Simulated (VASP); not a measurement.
The system is In3Sb2As.

```
CELL_PARAMETERS angstrom
2.98057 0.00000 0.00000
0.00000 17.20948 0.00000
0.00000 0.00000 3.13067
ATOMIC_POSITIONS crystal
In 0.00000 0.16667 0.00000
In 0.00000 0.50000 0.00000
In 0.00000 0.83333 0.00000
Sb 0.00000 0.33333 0.75000
Sb 0.00000 0.66667 0.75000
As 0.00000 0.00000 0.75000
```

| Quantity | Value |
| --- | --- |
| Program | VASP 6.6.1 |
| Task | relaxation of cell and atoms |
| Functional | PBE |
| Potentials or basis | VASP PAW PBE potentials, release 64 (In_d, Sb_d_GW, As_d) |
| Cutoff | 510 eV |
| k mesh | 6 × 1 × 6 |
| Occupations | gaussian, width 0.1 eV |
| Spin | no spin polarisation |

At the start: pressure 2.0 GPa; volume 26.76 Å³/atom.

Q: Where does the relaxation end?

A: Over 18 steps the energy falls by 42.8 meV/atom and the volume is 27.73 Å³/atom (+3.6 %); space group Pmm2 (No. 25, to 0.1 Å) before and after.

Step by step:
```tsv
step	energy change (eV)	largest force (eV/Å)	pressure (GPa)	volume (Å³)
1	0.0000	0.6587	1.98	160.58
2	-0.1765	0.3631	-0.58	168.26
3	-0.1827	0.3065	-1.12	170.42
4	-0.2211	0.2128	-0.25	167.44
5	-0.2211	0.2123	-0.26	167.43
6	-0.2303	0.1845	0.06	166.14
7	-0.2342	0.1531	0.41	164.75
8	-0.2412	0.1194	0.13	165.62
9	-0.2445	0.1071	-0.27	167.09
10	-0.2486	0.1011	-0.27	167.10
11	-0.2521	0.1078	-0.21	167.14
12	-0.2526	0.0879	-0.23	167.13
13	-0.2545	0.0771	0.01	166.30
14	-0.2548	0.0702	0.16	165.81
15	-0.2559	0.0534	0.10	165.97
16	-0.2564	0.0317	0.00	166.26
17	-0.2565	0.0319	0.02	166.19
18	-0.2570	0.0288	-0.04	166.41
```

Final structure:
```yaml
crystal:
  lattice:
    - [3.00299, 0.00000, 0.00000]
    - [0.00000, 18.14935, 0.00000]
    - [0.00000, 0.00000, 3.05322]
  atoms:
    - { symbol: In, position: [0.00000, 0.15823, 0.99037] }
    - { symbol: In, position: [0.00000, 0.50000, 0.99761] }
    - { symbol: In, position: [0.00000, 0.84177, 0.99037] }
    - { symbol: Sb, position: [0.00000, 0.32954, 0.75388] }
    - { symbol: Sb, position: [0.00000, 0.67046, 0.75388] }
    - { symbol: As, position: [0.00000, 0.00000, 0.76389] }
```

Caveat: the k points lie up to 0.35 Å⁻¹ apart in the final cell, too coarse for converged energies and pressures of a metal.

Run time: the PBE cell relaxation behind this (6 atoms in its input) took 36 min of wall time on one MPI rank of Intel Xeon Platinum 8259CL (Skylake/Cascade Lake). Launch command: `mpirun -np 1 vasp_std > vasp.out`. The host was shared with other jobs.
